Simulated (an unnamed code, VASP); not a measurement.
Two plane-wave programs on Si2Ge3

```
Si Ge
1.0
     3.40786    0.00000    0.00000
     0.00000    3.40786    0.00000
     0.00000    0.00000    8.19293
Si Ge
2 3
Direct
  0.00000 0.00000 0.64475
  0.00000 0.00000 0.35525
  0.50000 0.50000 0.23476
  0.50000 0.50000 0.76524
  0.00000 0.00000 0.00000
```

Alike in both runs: functional PBE; k mesh 12 × 12 × 6; occupations gaussian, width 0.1 eV; no spin polarisation.

The unnamed code relaxed the structure, and its values are those at the end. VASP's run is a single point on that final structure, the one shown.

|  | VASP | unnamed code |
| --- | --- | --- |
| version | VASP 6.6.1 | unnamed code |
| potentials or method | VASP PAW PBE potentials, release 64 (Si, Ge_d) | scalar-relativistic, plane waves, PAW |
| plane-wave cutoff (eV) | 520 | 420 |
| valence electrons in the cell | 50 | 50 |

The unnamed code gave:

* gap on the k mesh at the Fermi level (eV): none
* pressure (GPa): 0.0
* rms of the force components (eV/Å): 0.003

Q: Estimate VASP's values.

A: gap on the k mesh at the Fermi level (eV): none; pressure (GPa): 0.0; rms of the force components (eV/Å): 0.005.

A gap of «none» marks a metal or a gap that the smearing closes. With one functional, cell and mesh, what is left measures potentials, basis and numerics.

Time and hardware:

- unnamed code: 67 s of wall time on 1 thread of an Arm Neoverse V2, started by `dft run input.yaml --threads 1 --pin off --max-ram 2560MiB --backend cpu --events-out ev --progress --plain --runs-dir out`.

Each run was timed once on a host shared with other jobs, which can slow it. The unnamed code's time covers its whole relaxation, of 5 steps. The unnamed code was a development build. These times show the scale of the cost.
